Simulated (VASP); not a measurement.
# BeC3 (Im-3m) in VASP: relaxation of cell and atoms with PBE

Aim: the relaxation of cell and atoms of BeC3 with PBE.

All numbers are computed with VASP 6.6.1; they aren't measurements. Logs are shortened: lines on timing, memory, paths and dates and some standing lists are left out, and cuts for length are marked.

### 1 The cell of the first run

It takes space group Im-3m (No. 229, cubic). The conventional cell has a = 3.715 Å, b = 3.715 Å, c = 3.715 Å, α = 90.00°, β = 90.00°, γ = 90.00°. Be (site symmetry m-3m) has 6 C at 1.86 Å within 2.5 Å. C (site symmetry 4/mmm) has 2 Be at 1.86 Å and 4 C at 1.86 Å within 2.5 Å.

The cell was generated, and may not be a known phase.

### 2 Relaxation of cell and atoms, PBE

The input, INCAR:

```
PREC = Accurate
ENCUT = 600
EDIFF = 1E-7
ISMEAR = 0
SIGMA = 0.1
LREAL = F
LASPH = T
NELM = 120
ALGO = Normal
ISIF = 3
LWAVE = F
LCHARG = F
GGA = PE
IBRION = 2
NSW = 100
EDIFFG = -0.01
GGA_COMPAT = F
NELMIN = 4
```

The input, KPOINTS:

```
Automatic mesh
0
Gamma
  18 18 18
```

The input, POSCAR:

```
BeC3
1.0
   -1.8573598902      1.8573598902      1.8573598902
    1.8573598902     -1.8573598902      1.8573598902
    1.8573598902      1.8573598902     -1.8573598902
Be C
1 3
Direct
    0.0000000000      0.0000000000      0.0000000000
    0.5000000000      0.0000000000      0.5000000000
    0.0000000000      0.5000000000      0.5000000000
    0.5000000000      0.5000000000      0.0000000000
```

Potentials or basis: VASP PAW PBE potentials, release 64 (Be, C).

Launch:

```
cat potpaw_PBE.64/Be/POTCAR potpaw_PBE.64/C/POTCAR > POTCAR
mpirun -np 1 vasp_std > vasp.out
```

OUTCAR:

```text
PREC = Accurate
   ENCUT = 600
   EDIFF = 1E-7
   ISMEAR = 0
   LREAL = F
   LASPH = T
   NELM = 120
   ISIF = 3
   GGA = PE
   IBRION = 2
   NSW = 100
   EDIFFG = -0.01
   NELMIN = 4

 ion  position               nearest neighbor table
   1  0.000  0.000  0.000-   2 1.86   3 1.86   4 1.86   3 1.86   2 1.86   4 1.86
   2  0.500  0.000  0.500-   1 1.86   3 1.86   4 1.86   4 1.86   1 1.86   3 1.86
   3  0.000  0.500  0.500-   1 1.86   2 1.86   4 1.86   1 1.86   4 1.86   2 1.86
   4  0.500  0.500  0.000-   1 1.86   2 1.86   3 1.86   2 1.86   3 1.86   1 1.86

  LATTYP: Found a body centered cubic cell.
 ALAT       =     3.7147197804

  Lattice vectors:

 A1 = (  -1.8573598902,   1.8573598902,   1.8573598902)
 A2 = (   1.8573598902,  -1.8573598902,   1.8573598902)
 A3 = (   1.8573598902,   1.8573598902,  -1.8573598902)

Analysis of symmetry for initial positions (statically):
=====================================================================
 Subroutine PRICEL returns:
 Original cell was already a primitive cell.

 Routine SETGRP: Setting up the symmetry group for a
 body centered cubic supercell.

 Subroutine GETGRP returns: Found 48 space group operations
 (whereof 48 operations were pure point group operations)
 out of a pool of 48 trial point group operations.

The static configuration has the point symmetry O_h .

Analysis of symmetry for dynamics (positions and initial velocities):
=====================================================================
 Subroutine PRICEL returns:
 Original cell was already a primitive cell.

 Routine SETGRP: Setting up the symmetry group for a
 body centered cubic supercell.

 Subroutine GETGRP returns: Found 48 space group operations
 (whereof 48 operations were pure point group operations)
 out of a pool of 48 trial point group operations.

The dynamic configuration has the point symmetry O_h .

 Subroutine INISYM returns: Found 48 space group operations
 (whereof 48 operations are pure point group operations),
 and found     1 'primitive' translations

----------------------------------------------------------------------------------------

                                     Primitive cell

  volume of cell :      25.6300

  direct lattice vectors                    reciprocal lattice vectors
    -1.857359890  1.857359890  1.857359890     0.000000000  0.269199310  0.269199310
     1.857359890 -1.857359890  1.857359890     0.269199310  0.000000000  0.269199310
[... 111 lines left out ...]
  Fermi-wavevector in a.u.,A,eV,Ry     =   1.338242  2.528911 24.366574  1.790893
  Thomas-Fermi vector in A             =   2.466728
   LORBIT       =      0    0 simple, 1 ext, 2 COOP (PROOUT), +10 PAW based schemes
   GGA     = PE    functional components
   LHFCALC =     F    Hartree Fock is set to
   AEXX    =    0.0000 exact exchange contribution
   IVDW    =     0    specifies the selected vdW correction
   LEPSILON=     F    determine dielectric tensor
   LRPA    =     F    only Hartree local field effects (RPA)
 conjugate gradient relaxation of ions
 non-spin polarized calculation
 Gauss-broadening in eV      SIGMA  =   0.10
  energy-cutoff  :      600.00
  volume of cell :       25.63
 maximum number of plane-waves:       889
 NGX is ok and might be reduce to    28

--------------------------------------- Ionic step        1  -------------------------------------------

 number of electron      13.9999999 magnetization

 Free energy of the ion-electron system (eV)
  ---------------------------------------------------
  ext. energy  EPLUGINS =         0.00000000
  ---------------------------------------------------
  free energy    TOTEN  =       -22.50185858 eV

  energy without entropy =      -22.49488866  energy(sigma->0) =      -22.49837362

------------------------ aborting loop because EDIFF is reached ----------------------------------------

  FORCE on cell =-STRESS in cart. coord.  units (eV):
  Direction    XX          YY          ZZ          XY          YZ          ZX
  --------------------------------------------------------------------------------------
  -------------------------------------------------------------------------------------
  Total       -0.3356388     -0.3356388     -0.3356388     -0.0000000      0.0000000     -0.0000000
  in kB      -20.9814071    -20.9814071    -20.9814071     -0.0000000      0.0000000     -0.0000000
  external PRESSURE =     -20.9814071 kB  Pullay stress =       0.0000000 kB
[... 63 lines left out ...]
--------------------------------------- Ionic step        3  -------------------------------------------

 number of electron      14.0000000 magnetization

 Free energy of the ion-electron system (eV)
  ---------------------------------------------------
  ext. energy  EPLUGINS =         0.00000000
  ---------------------------------------------------
  free energy    TOTEN  =       -22.50364842 eV

  energy without entropy =      -22.49687777  energy(sigma->0) =      -22.50026310

 E-fermi :   8.2352     XC(G=0): -12.7036

 val. band max:        8.2328198079   @ k =  -0.2778   0.3333   0.2222
 cond. band min:       8.2357698558   @ k =  -0.1667   0.2222   0.1111
 fundamental gap:      0.0029500479
 Fermi energy:         8.2352069919

 k-point     1 :       0.0000    0.0000    0.0000
  band No.  band energies     occupation
      1     -10.2035      2.00000
      2       3.4186      2.00000
      3       3.4186      2.00000
      4       3.4186      2.00000
      5       5.2854      2.00000
      6       5.2854      2.00000
      7       6.0396      2.00000
      8       6.0396      2.00000
      9       6.0396      2.00000
     10      17.2201      0.00000
     11      17.2201      0.00000
[... 309 lines left out ...]
 k-point    24 :       0.3889    0.1111   -0.0000
  band No.  band energies     occupation
      1      -6.9793      2.00000
      2      -4.5995      2.00000
      3      -0.2528      2.00000
      4       3.1509      2.00000
      5       3.4623      2.00000
      6       6.1443      2.00000
      7       7.5030      2.00000
      8      10.7056      0.00000
      9      11.5490      0.00000
     10      12.3933      0.00000
     11      14.6263      0.00000

 [... further k-points ...]

------------------------ aborting loop because EDIFF is reached ----------------------------------------

  FORCE on cell =-STRESS in cart. coord.  units (eV):
  Direction    XX          YY          ZZ          XY          YZ          ZX
  --------------------------------------------------------------------------------------
  -------------------------------------------------------------------------------------
  Total        0.0000591      0.0000591      0.0000591     -0.0000000      0.0000000      0.0000000
  in kB        0.0037352      0.0037352      0.0037352     -0.0000000      0.0000000      0.0000000
  external PRESSURE =       0.0037352 kB  Pullay stress =       0.0000000 kB
[... 19 lines left out ...]
  FREE ENERGIE OF THE ION-ELECTRON SYSTEM (eV)
  ---------------------------------------------------
  free  energy   TOTEN  =       -22.5036484205 eV

  energy  without entropy=      -22.4968777732  energy(sigma->0) =      -22.50026310

 reached required accuracy - stopping structural energy minimisation
```

OSZICAR:

```text
N       E                     dE             d eps       ncg     rms          rms(c)
DAV:   1     0.329111275380E+02    0.32911E+02   -0.82383E+03  4298   0.135E+03
DAV:   2    -0.201739803260E+02   -0.53085E+02   -0.49721E+02  5934   0.215E+02
DAV:   3    -0.225700352627E+02   -0.23961E+01   -0.23037E+01  5630   0.409E+01
DAV:   4    -0.226160110714E+02   -0.45976E-01   -0.45703E-01  5732   0.579E+00
[... 20 lines left out ...]
DAV:   1    -0.225036795989E+02   -0.69343E-04   -0.13443E-03  4538   0.335E-01    0.342E-02
DAV:   2    -0.225036550391E+02    0.24560E-04   -0.38504E-05  5049   0.603E-02    0.165E-02
DAV:   3    -0.225036488447E+02    0.61944E-05   -0.21685E-05  4781   0.326E-02    0.250E-03
DAV:   4    -0.225036484983E+02    0.34634E-06   -0.72221E-07  5052   0.625E-03    0.109E-03
DAV:   5    -0.225036484205E+02    0.77853E-07   -0.51267E-08  2859   0.177E-03
   3 F= -.22503648E+02 E0= -.22500263E+02  d E =-.178984E-02
```

Run time: 2.3 min. Hardware: 1 thread of Intel Xeon (Emerald Rapids), shared host; peak memory 0.2 GiB.

What came out:

```
Free energy                           : -22.5036 eV
Relaxed volume                        : 6.34 Å³/atom
Relaxed cell                          : a = 3.206 Å, b = 3.206 Å, c = 3.206 Å, α = 109.47°, β = 109.47°, γ = 109.47°
Space group after relaxing (to 0.1 Å) : Im-3m (No. 229)
Energy gained by relaxing             : 0.4 meV/atom
Ionic steps                           : 3
Pressure after relaxing               : 0.0 GPa
Band gap on the k mesh                : zero (bands 7 and 8 overlap by 4.00 eV)
```

The path:
```tsv
step	energy change (eV)	largest force (eV/Å)	pressure (GPa)	volume (Å³)
1	0.0000	0.0000	-2.10	25.63
2	-0.0018	0.0000	0.31	25.32
3	-0.0018	0.0000	0.00	25.36
```

Final structure:
```
Be C
1.0
    -1.85079    1.85079    1.85079
     1.85079   -1.85079    1.85079
     1.85079    1.85079   -1.85079
Be C
1 3
Direct
  0.00000 0.00000 0.00000
  0.50000 0.00000 0.50000
  0.00000 0.50000 0.50000
  0.50000 0.50000 0.00000
```
